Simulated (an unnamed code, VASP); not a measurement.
# One calculation of Si7Ge, two programs

```
Si Ge
1.0
     5.46540    0.00000    0.00000
     0.00000    5.46540    0.00000
     0.00000    0.00000    5.46540
Si Ge
7 1
Direct
  0.25262 0.25262 0.25262
  0.00000 0.50000 0.50000
  0.50000 0.50000 0.00000
  0.50000 0.00000 0.50000
  0.74738 0.25262 0.74738
  0.74738 0.74738 0.25262
  0.25262 0.74738 0.74738
  0.01585 0.01585 0.01585
```

Alike in both runs: task single point; functional PBEsol; k mesh 6 × 6 × 6; occupations gaussian, width 0.03 eV; no spin polarisation.

|  | VASP | unnamed code |
| --- | --- | --- |
| version | VASP 6.6.1 | unnamed code |
| potentials or method | VASP PAW PBE potentials, release 64 (Si, Ge_d) | scalar-relativistic, plane waves, PAW |
| plane-wave cutoff (eV) | 520 | 420 |
| valence electrons in the cell | 42 | 42 |

|  | VASP | unnamed code | unnamed code less VASP |
| --- | --- | --- | --- |
| gap on the k mesh at the Fermi level (eV) | 0.21 | 0.21 | +0.005 |
| least direct gap on the mesh (eV) | 0.21 | 0.21 | +0.005 |
| pressure (GPa) | 0.0 | -0.1 | -0.07 |
| traceless stress, the component that is largest in VASP (GPa) | 1.03 | 1.03 | +0.005 |
| rms of the force components (eV/Å) | 0.588 | 0.590 | +0.0014 |

VASP's potentials were made for PBE, not for PBEsol. Atom by atom the forces differ by 0.004 eV/Å (rms over components).

Cost of the runs:

|  | VASP | unnamed code |
| --- | --- | --- |
| wall time | not given | 12 s |
| run on | 1 core | 2 threads |
| processor | Intel Xeon 6975P-C (Granite Rapids) | Arm Neoverse V1 |
| launch command | `mpirun -np 1 vasp_std > vasp.out` | `dft run input.yaml --threads 2 --pin off --max-ram 5120MiB --backend cpu --events-out ev --progress --plain --runs-dir out` |

Each run was timed once on a host shared with other jobs, which can slow it. A run may also have computed things that aren't shown. The unnamed code was a development build. These times show the scale of the cost.
